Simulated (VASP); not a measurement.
# CaPd (P1) in VASP: a series of runs

Runs on CaPd. Level: LDA. Tasks: single point.

Program: VASP 6.6.1. These are calculated values, not measurements. Logs are shortened: lines on timing, memory, paths and dates and some standing lists are left out, and cuts for length are marked.

## (1) The cell of the first run

The typed cell holds 2 atoms: a = 3.522 Å, b = 3.528 Å, c = 3.461 Å, α = 89.97°, β = 91.99°, γ = 92.39°.

## (2) Single point, LDA

File INCAR:

```
SYSTEM = CaPd
PREC = Accurate
ENCUT = 520
EDIFF = 1E-7
ISMEAR = 0
SIGMA = 0.1
LREAL = .False.
LASPH = .True.
NELM = 80
ALGO = Normal
ISIF = 2
LWAVE = .False.
LCHARG = .True.
GGA = CA
LELF = .True.
LVHAR = .True.
NBANDS = 17
```

File KPOINTS:

```
Automatic mesh
0
Gamma
  6 6 6
  0 0 0
```

File POSCAR:

```
CaPd
1.0
    3.5207125099     -0.0735370282     -0.0606885140
   -0.0735370282      3.5270119757      0.0003494157
   -0.0606885140      0.0003494157      3.4599940460
Ca Pd
1 1
Direct
    0.0114200000      0.9842000000      0.0334400000
    0.5180900000      0.5085300000      0.4908600000
```

Potentials or basis: VASP PAW LDA potentials, release 64 (Ca_sv, Pd).

Launch:

```
cat potpaw_LDA.64/Ca_sv/POTCAR potpaw_LDA.64/Pd/POTCAR > POTCAR
mpirun -np 1 vasp_std > vasp.out
```

OUTCAR:

```text
SYSTEM = CaPd
   PREC = Accurate
   ENCUT = 520
   EDIFF = 1E-7
   ISMEAR = 0
   LREAL = .False.
   LASPH = .True.
   NELM = 80
   ISIF = 2
   GGA = CA

 ion  position               nearest neighbor table
   1  0.011  0.984  0.033-   2 2.88   2 2.93   2 2.94   2 2.98   2 3.07   2 3.16   2 3.16   2 3.18

   2  0.518  0.509  0.491-   1 2.88   1 2.93   1 2.94   1 2.98   1 3.07   1 3.16   1 3.16   1 3.18

  LATTYP: Found a triclinic cell.
 ALAT       =     3.5220033174
 B/A-ratio  =     1.0016397496
 C/A-ratio  =     0.9825448618
 COS(alpha) =     0.0005655504
 COS(beta)  =     0.0347616446
 COS(gamma) =     0.0417139859

  Lattice vectors:

 A1 = (   3.5207125099,  -0.0735370282,  -0.0606885140)
 A2 = (   0.0735370282,  -3.5270119757,  -0.0003494157)
 A3 = (   0.0606885140,  -0.0003494157,  -3.4599940460)

Analysis of symmetry for initial positions (statically):
=====================================================================
 Subroutine PRICEL returns:
 Original cell was already a primitive cell.

 Routine SETGRP: Setting up the symmetry group for a
 triclinic supercell.

 Subroutine GETGRP returns: Found  1 space group operations
 (whereof  1 operations were pure point group operations)
 out of a pool of  2 trial point group operations.

The static configuration has the point symmetry C_1 .

Analysis of symmetry for dynamics (positions and initial velocities):
=====================================================================
 Subroutine PRICEL returns:
 Original cell was already a primitive cell.

 Routine SETGRP: Setting up the symmetry group for a
 triclinic supercell.

 Subroutine GETGRP returns: Found  1 space group operations
 (whereof  1 operations were pure point group operations)
 out of a pool of  2 trial point group operations.

The dynamic configuration has the point symmetry C_1 .

 Subroutine INISYM returns: Found  1 space group operations
 (whereof  1 operations are pure point group operations),
 and found     1 'primitive' translations

----------------------------------------------------------------------------------------

                                     Primitive cell

  volume of cell :      42.9331

  direct lattice vectors                    reciprocal lattice vectors
     3.520712510 -0.073537028 -0.060688514     0.284243119  0.005925881  0.004985044
    -0.073537028  3.527011976  0.000349416     0.005925881  0.283649659  0.000075295
    -0.060688514  0.000349416  3.459994046     0.004985044  0.000075295  0.289105269

  length of vectors
     3.522003317  3.527778521  3.460526263     0.284348585  0.283711563  0.289148254

  position of ions in fractional coordinates (direct lattice)
     0.011420000  0.984200000  0.033440000
     0.518090000  0.508530000  0.490860000

  ion indices of the primitive-cell ions
   primitive index   ion index
                 1           1
                 2           2

----------------------------------------------------------------------------------------

 KPOINTS: Automatic mesh

Automatic generation of k-mesh.
 Grid dimensions read from file:
 generate k-points for:    6    6    6

 Generating k-lattice:

  Cartesian coordinates                     Fractional coordinates (reciprocal lattice)
     0.047373853  0.000987647  0.000830841     0.166666667 -0.000000000  0.000000000
     0.000987647  0.047274943  0.000012549    -0.000000000  0.166666667  0.000000000
     0.000830841  0.000012549  0.048184211     0.000000000 -0.000000000  0.166666667

  Length of vectors
     0.047391431  0.047285260  0.048191376

  Shift w.r.t. Gamma in fractional coordinates (k-lattice)
     0.000000000  0.000000000  0.000000000

 Subroutine IBZKPT returns following result:
 ===========================================

 Found    112 irreducible k-points:

 Following reciprocal coordinates:
            Coordinates               Weight
  0.000000  0.000000  0.000000      1.000000
  0.166667  0.000000  0.000000      2.000000
  0.333333  0.000000 -0.000000      2.000000
  0.500000  0.000000  0.000000      1.000000
  0.000000  0.166667  0.000000      2.000000
  0.166667  0.166667  0.000000      2.000000
[... 16 lines left out ...]
  0.333333  0.000000  0.166667      2.000000
  0.500000  0.000000  0.166667      2.000000
 [... further k-points ...]
   k-points           NKPTS =    112   k-points in BZ     NKDIM =    112   number of bands    NBANDS=     17
   number of dos      NEDOS =    301   number of ions     NIONS =      2
   total plane-waves  NPLWV =  21952
   dimension x,y,z NGX =    28 NGY =   28 NGZ =   28
   dimension x,y,z NGXF=    56 NGYF=   56 NGZF=   56
   ions per type =               1   1
   NGX,Y,Z   is equivalent  to a cutoff of  13.22, 13.19, 13.45 a.u.
   NGXF,Y,Z  is equivalent  to a cutoff of  26.43, 26.39, 26.90 a.u.
 SYSTEM =  CaPd
   PREC   = accura    normal or accurate (medium, high low for compatibility)
   ISTART =      0    job   : 0-new  1-cont  2-samecut
   ICHARG =      2    charge: 1-file 2-atom 10-const
   ISPIN  =      1    spin polarized calculation?
   LNONCOLLINEAR =      F non collinear calculations
   LSORBIT =      F    spin-orbit coupling
   LASPH  =      T    aspherical Exc in radial PAW
   ENCUT  =  520.0 eV  38.22 Ry    6.18 a.u.   6.55  6.56  6.43*2*pi/ulx,y,z
   NELM   =     80;   NELMIN=  2; NELMDL= -5     # of ELM steps
   EDIFF  = 0.1E-06   stopping-criterion for ELM
   LREAL  =      F    real-space projection
   EDIFFG = 0.1E-05   stopping-criterion for IOM
   NSW    =      0    number of steps for IOM
   IBRION =     -1    ionic relax: 0-MD 1-quasi-New 2-CG
   NFREE  =      0    steps in history (QN), initial steepest desc. (CG)
   ISIF   =      2    stress and relaxation
   ISYM   =      2    0-nonsym 1-usesym 2-fastsym
   POTIM  = 0.5000    time-step for ionic-motion
   TEBEG  =    0.0;   TEEND  =   0.0 temperature during run
   PSTRESS=    0.0 pullay stress
   NELECT =      20.0000    total number of electrons
   NUPDOWN=      -1.0000    fix difference up-down
   EMIN   =  10.00;   EMAX   =-10.00  energy-range for DOS
   EFERMI =   0.00;   METHOD = LEGACY
   ISMEAR =     0;   SIGMA  =   0.10  broadening in eV -4-tet -1-fermi 0-gaus
   EFERMI_NEDOS =   21; number of points for ismear=-14 and -15
   IALGO  =     38    algorithm
   IMIX   =      4    mixing-type and parameters
     AMIX     =   0.40;   BMIX     =  1.00
     AMIX_MAG =   1.60;   BMIX_MAG =  1.00
  volume/ion in A,a.u.               =      21.47       144.86
  Fermi-wavevector in a.u.,A,eV,Ry     =   1.269075  2.398205 21.912892  1.610552
  Thomas-Fermi vector in A             =   2.402136
   LORBIT       =      0    0 simple, 1 ext, 2 COOP (PROOUT), +10 PAW based schemes
   GGA     = CA    functional components
   LHFCALC =     F    Hartree Fock is set to
   AEXX    =    0.0000 exact exchange contribution
   IVDW    =     0    specifies the selected vdW correction
   LEPSILON=     F    determine dielectric tensor
   LRPA    =     F    only Hartree local field effects (RPA)
 non-spin polarized calculation
 Gauss-broadening in eV      SIGMA  =   0.10
  energy-cutoff  :      520.00
  volume of cell :       42.93
 maximum number of plane-waves:      1175
 NGX is ok and might be reduce to    28
   NGX = 13   NGY = 13   NGZ = 13

 number of electron      20.0000001 magnetization

 Free energy of the ion-electron system (eV)
  ---------------------------------------------------
  ext. energy  EPLUGINS =         0.00000000
  ---------------------------------------------------
  free energy    TOTEN  =        -9.90922353 eV

  energy without entropy =       -9.90219107  energy(sigma->0) =       -9.90570730

 E-fermi :   4.9922     XC(G=0): -10.8600

 val. band max:        4.9903409534   @ k =  -0.1667   0.3333   0.5000
 cond. band min:       4.9960016658   @ k =   0.0000   0.3333   0.5000
 fundamental gap:      0.0056607124
 Fermi energy:         4.9921726496

 k-point     1 :       0.0000    0.0000    0.0000
  band No.  band energies     occupation
      1     -34.7825      2.00000
      2     -16.0228      2.00000
      3     -16.0155      2.00000
      4     -16.0048      2.00000
      5      -0.0390      2.00000
      6       1.8257      2.00000
[... 9 lines left out ...]
     16      12.5079      0.00000
     17      12.5909      0.00000

 k-point     2 :       0.1667    0.0000    0.0000
  band No.  band energies     occupation
      1     -34.7770      2.00000
      2     -16.0813      2.00000
      3     -16.0119      2.00000
      4     -16.0083      2.00000
      5       0.3785      2.00000
      6       1.9277      2.00000
[... 9 lines left out ...]
     16      11.5330      0.00000
     17      13.9453      0.00000

 k-point     3 :       0.3333    0.0000   -0.0000
  band No.  band energies     occupation
      1     -34.7660      2.00000
      2     -16.2106      2.00000
      3     -16.0041      2.00000
      4     -16.0007      2.00000
      5       1.4062      2.00000
      6       2.1278      2.00000
[... 9 lines left out ...]
     16      11.2221      0.00000
     17      16.1956      0.00000

 k-point     4 :       0.5000    0.0000    0.0000
  band No.  band energies     occupation
      1     -34.7605      2.00000
      2     -16.2741      2.00000
      3     -16.0002      2.00000
      4     -15.9967      2.00000
      5       1.9589      2.00000
      6       2.2431      2.00000
[... 9 lines left out ...]
     16      11.5987      0.00000
     17      17.5475      0.00000

 k-point     5 :       0.0000    0.1667    0.0000
  band No.  band energies     occupation
      1     -34.7772      2.00000
      2     -16.0814      2.00000
      3     -16.0147      2.00000
      4     -16.0046      2.00000
      5       0.3764      2.00000
      6       1.9248      2.00000
[... 9 lines left out ...]
     16      11.5382      0.00000
     17      13.9432      0.00000

 k-point     6 :       0.1667    0.1667    0.0000
  band No.  band energies     occupation
      1     -34.7717      2.00000
      2     -16.0885      2.00000
      3     -16.0636      2.00000
      4     -16.0054      2.00000
      5       0.7886      2.00000
      6       2.0642      2.00000
[... 9 lines left out ...]
     16      12.1904      0.00000
     17      12.9752      0.00000

 k-point     7 :       0.3333    0.1667   -0.0000
  band No.  band energies     occupation
      1     -34.7610      2.00000
      2     -16.2026      2.00000
      3     -16.0631      2.00000
      4     -15.9964      2.00000
      5       1.6359      2.00000
      6       2.2667      2.00000
[... 9 lines left out ...]
     16      11.5306      0.00000
     17      14.2671      0.00000

 k-point     8 :       0.5000    0.1667    0.0000
  band No.  band energies     occupation
      1     -34.7558      2.00000
      2     -16.2622      2.00000
      3     -16.0564      2.00000
      4     -15.9913      2.00000
      5       1.9977      2.00000
      6       2.4360      2.00000
[... 9 lines left out ...]
     16      11.5937      0.00000
     17      15.6828      0.00000
[... 203 lines left out ...]
      1     -34.7465      2.00000
      2     -16.2356      2.00000
      3     -16.1706      2.00000
      4     -15.9791      2.00000
      5       1.8958      2.00000
      6       1.9840      2.00000
[... 9 lines left out ...]
     16      11.4909      0.00000
     17      14.1776      0.00000

 k-point    20 :       0.5000    0.5000    0.0000
  band No.  band energies     occupation
      1     -34.7417      2.00000
      2     -16.2287      2.00000
      3     -16.2213      2.00000
      4     -15.9730      2.00000
      5       1.8144      2.00000
      6       1.8365      2.00000
[... 9 lines left out ...]
     16      11.4246      0.00000
     17      13.7146      0.00000

 k-point    21 :       0.0000    0.0000    0.1667
  band No.  band energies     occupation
      1     -34.7759      2.00000
      2     -16.0906      2.00000
      3     -16.0174      2.00000
      4     -16.0011      2.00000
      5       0.3925      2.00000
      6       1.9279      2.00000
[... 9 lines left out ...]
     16      11.9128      0.00000
     17      13.8481      0.00000

 k-point    22 :       0.1667   -0.0000    0.1667
  band No.  band energies     occupation
      1     -34.7704      2.00000
      2     -16.0910      2.00000
      3     -16.0693      2.00000
      4     -16.0049      2.00000
      5       0.8003      2.00000
      6       2.0725      2.00000
[... 9 lines left out ...]
     16      12.3282      0.00000
     17      13.1133      0.00000

 k-point    23 :       0.3333    0.0000    0.1667
  band No.  band energies     occupation
      1     -34.7598      2.00000
      2     -16.2007      2.00000
      3     -16.0723      2.00000
      4     -15.9965      2.00000
      5       1.6558      2.00000
      6       2.2661      2.00000
[... 9 lines left out ...]
     16      11.5407      0.00000
     17      14.4502      0.00000

 k-point    24 :       0.5000    0.0000    0.1667
  band No.  band energies     occupation
      1     -34.7545      2.00000
      2     -16.2607      2.00000
      3     -16.0655      2.00000
      4     -15.9916      2.00000
      5       2.0361      2.00000
      6       2.4416      2.00000
[... 9 lines left out ...]
     16      11.5989      0.00000
     17      15.8648      0.00000

 [... further k-points ...]
[... 5 lines left out ...]
  --------------------------------------------------------------------------------------
  -------------------------------------------------------------------------------------
  Total       -0.7997267     -0.8450322     -1.1831862      0.2925782     -0.0407285      0.1897218
  in kB      -29.8441938    -31.5349043    -44.1541315     10.9184324     -1.5199061      7.0800375
  external PRESSURE =     -35.1777432 kB  Pullay stress =       0.0000000 kB

 VOLUME and BASIS-vectors are now :
 -----------------------------------------------------------------------------
  energy-cutoff  :      520.00
  volume of cell :       42.93
      direct lattice vectors                 reciprocal lattice vectors
     3.520712510 -0.073537028 -0.060688514     0.284243119  0.005925881  0.004985044
    -0.073537028  3.527011976  0.000349416     0.005925881  0.283649659  0.000075295
    -0.060688514  0.000349416  3.459994046     0.004985044  0.000075295  0.289105269

 POSITION                                       TOTAL-FORCE (eV/Angst)
 -----------------------------------------------------------------------------------
     -0.03420      3.47046      0.11535         0.049011      0.205960     -0.310757
      1.75686      1.75566      1.66711        -0.049011     -0.205960      0.310757
 -----------------------------------------------------------------------------------
    total drift:                               -0.000217     -0.000003      0.000268

  FREE ENERGIE OF THE ION-ELECTRON SYSTEM (eV)
  ---------------------------------------------------
  free  energy   TOTEN  =        -9.9092235286 eV

  energy  without entropy=       -9.9021910728  energy(sigma->0) =       -9.90570730
```

Run time: 55 s. Hardware: 1 thread of Intel Xeon Platinum 8259CL at 2.50GHz (Skylake/Cascade Lake), shared host; peak memory 0.21 GiB.

Results:

| Property | Result |
| --- | --- |
| Free energy | -9.9092 eV |
| Pressure | -3.5 GPa |
| Largest force | 0.376 eV/Å |
| Band gap on the k mesh | zero (bands 10 and 11 overlap by 0.80 eV) |

Forces on the atoms (eV/Å):
```
Ca   0.049  0.206 -0.311
Pd  -0.049 -0.206  0.311
```

Stress tensor (GPa, compression positive):
```
-2.98  1.09  0.71
 1.09 -3.15 -0.15
 0.71 -0.15 -4.42
```

Levels at points of the mesh, in eV from the Fermi level:
| k point | band 7 | band 8 | band 9 | band 10 | band 11 | band 12 | band 13 | band 14 |
| --- | --- | --- | --- | --- | --- | --- | --- | --- |
| (0.00, 0.00, 0.00) | -3.15 | -1.89 | -1.84 | -1.70 | 3.03 | 3.22 | 5.83 | 5.93 |
| (0.50, 0.00, 0.00) | -2.07 | -2.03 | -1.66 | -1.44 | -0.20 | 2.43 | 3.64 | 3.84 |
| (0.00, 0.50, 0.00) | -2.06 | -2.02 | -1.66 | -1.45 | -0.22 | 2.43 | 3.63 | 3.85 |
| (0.50, 0.50, 0.00) | -2.31 | -2.23 | -1.25 | 0.26 | 1.39 | 1.87 | 3.41 | 5.31 |
| (0.00, 0.00, 0.50) | -2.08 | -2.06 | -1.70 | -1.37 | -0.05 | 2.50 | 3.51 | 3.66 |
| (0.50, 0.00, 0.50) | -2.39 | -2.33 | -1.22 | 0.41 | 1.53 | 1.93 | 3.63 | 5.29 |
| (0.00, 0.50, 0.50) | -2.37 | -2.35 | -1.22 | 0.41 | 1.71 | 1.72 | 3.63 | 5.36 |
| (0.50, 0.50, 0.50) | -2.55 | -1.22 | -1.19 | 0.47 | 0.64 | 0.77 | 4.70 | 6.53 |

Caveat: the cell stands under tension.

## (3) Single point, LDA

This run uses another cell than the first one, of 21.57 Å³/atom.

File INCAR:

```
PREC = Accurate
ENCUT = 520
EDIFF = 1E-7
ISMEAR = 0
SIGMA = 0.1
LREAL = False
LASPH = True
NELM = 60
ALGO = Normal
ISIF = 2
LWAVE = False
LCHARG = False
NBANDS = 17
```

File KPOINTS:

```
Automatic mesh
0
Gamma
  6 6 6
```

File POSCAR:

```
CaPd
1.0
    3.5266000000     -0.0736600000     -0.0607900000
   -0.0736600000      3.5329100000      0.0003500000
   -0.0607900000      0.0003500000      3.4657800000
Ca Pd
1 1
Direct
    0.0114200000      0.9842000000      0.0334400000
    0.5180900000      0.5085300000      0.4908600000
```

Potentials or basis: VASP PAW LDA potentials, release 64 (Ca_sv, Pd).

Launch:

```
cat potpaw_LDA.64/Ca_sv/POTCAR potpaw_LDA.64/Pd/POTCAR > POTCAR
mpirun -np 1 vasp_std > vasp.out
```

Wall time 65 s (1 thread of Intel Xeon Platinum 8259CL at 2.50GHz (Skylake/Cascade Lake), shared host); peak memory 0.2 GiB.

Results (log left out):

- Free energy: -9.9044 eV
- Pressure: -3.8 GPa
- Largest force: 0.369 eV/Å
- Band gap on the k mesh: zero (bands 10 and 11 overlap by 0.80 eV)

Forces in eV/Å, atoms in the order of the input:
```
Ca   0.048  0.202 -0.305
Pd  -0.048 -0.202  0.305
```

Stress tensor (GPa, compression positive):
```
-3.27  1.07  0.69
 1.07 -3.44 -0.15
 0.69 -0.15 -4.64
```

Levels at points of the mesh, in eV from the Fermi level:
```
           k point  band 8  band 9  band 10  band 11  band 12  band 13
(0.00, 0.00, 0.00)   -1.88   -1.82    -1.69     3.03     3.22     5.81
(0.50, 0.00, 0.00)   -2.02   -1.65    -1.43    -0.21     2.43     3.63
(0.00, 0.50, 0.00)   -2.01   -1.65    -1.45    -0.23     2.44     3.62
(0.50, 0.50, 0.00)   -2.21   -1.25     0.26     1.38     1.86     3.40
(0.00, 0.00, 0.50)   -2.04   -1.69    -1.36    -0.05     2.51     3.50
(0.50, 0.00, 0.50)   -2.31   -1.21     0.41     1.52     1.92     3.62
(0.00, 0.50, 0.50)   -2.34   -1.22     0.41     1.70     1.71     3.62
(0.50, 0.50, 0.50)   -1.21   -1.18     0.48     0.65     0.78     4.67
```

Caveat: the cell stands under tension.

## (4) Single point, LDA

This run uses another cell than the first one, of 21.57 Å³/atom.

File INCAR:

```
SYSTEM = CaPd
PREC = Accurate ; ENCUT = 520
EDIFF = 1E-6 ; ISMEAR = 0
SIGMA = 0.1 ; LREAL = .False.
LASPH = .True. ; NELM = 80
ALGO = Normal ; ISIF = 2
LWAVE = .False. ; LCHARG = .False.
GGA = CA ; NBANDS = 17
```

File KPOINTS:

```
regular mesh
0
Gamma
  6 6 6
  0 0 0
```

POSCAR: that of step 3 with these lines changed.

```diff
@@ -8,3 +8,3 @@
 Direct
-    0.0114200000      0.9842000000      0.0334400000
+    0.0125550744      0.9842236640      0.0334599069
     0.5180900000      0.5085300000      0.4908600000
```

Launch:

```
cat potpaw_LDA.64/Ca_sv/POTCAR potpaw_LDA.64/Pd/POTCAR > POTCAR
mpirun -np 1 vasp_std > vasp.out
```

It took 50 s on 1 thread of Intel Xeon Platinum 8259CL at 2.50GHz (Skylake/Cascade Lake), shared host; peak memory 0.21 GiB.

Results (log left out):

```
Free energy            : -9.9046 eV
Pressure               : -3.8 GPa
Largest force          : 0.368 eV/Å
Band gap on the k mesh : zero (bands 10 and 11 overlap by 0.80 eV)
```

Forces on the atoms (eV/Å):
```
Ca   0.039  0.200 -0.306
Pd  -0.039 -0.200  0.306
```

Stress tensor (GPa, compression positive):
```
-3.29  1.06  0.70
 1.06 -3.45 -0.15
 0.70 -0.15 -4.66
```

Levels at points of the mesh, in eV from the Fermi level:
| k point | band 8 | band 9 | band 10 | band 11 | band 12 | band 13 |
| --- | --- | --- | --- | --- | --- | --- |
| (0.00, 0.00, 0.00) | -1.88 | -1.82 | -1.69 | 3.03 | 3.22 | 5.81 |
| (0.50, 0.00, 0.00) | -2.02 | -1.65 | -1.43 | -0.21 | 2.43 | 3.63 |
| (0.00, 0.50, 0.00) | -2.01 | -1.65 | -1.45 | -0.23 | 2.44 | 3.62 |
| (0.50, 0.50, 0.00) | -2.21 | -1.25 | 0.26 | 1.38 | 1.86 | 3.40 |
| (0.00, 0.00, 0.50) | -2.04 | -1.69 | -1.36 | -0.05 | 2.51 | 3.50 |
| (0.50, 0.00, 0.50) | -2.31 | -1.21 | 0.41 | 1.52 | 1.92 | 3.62 |
| (0.00, 0.50, 0.50) | -2.34 | -1.22 | 0.41 | 1.70 | 1.71 | 3.62 |
| (0.50, 0.50, 0.50) | -1.21 | -1.18 | 0.48 | 0.65 | 0.78 | 4.67 |

Caveat: the cell stands under tension.

[end of part 1 of 2]
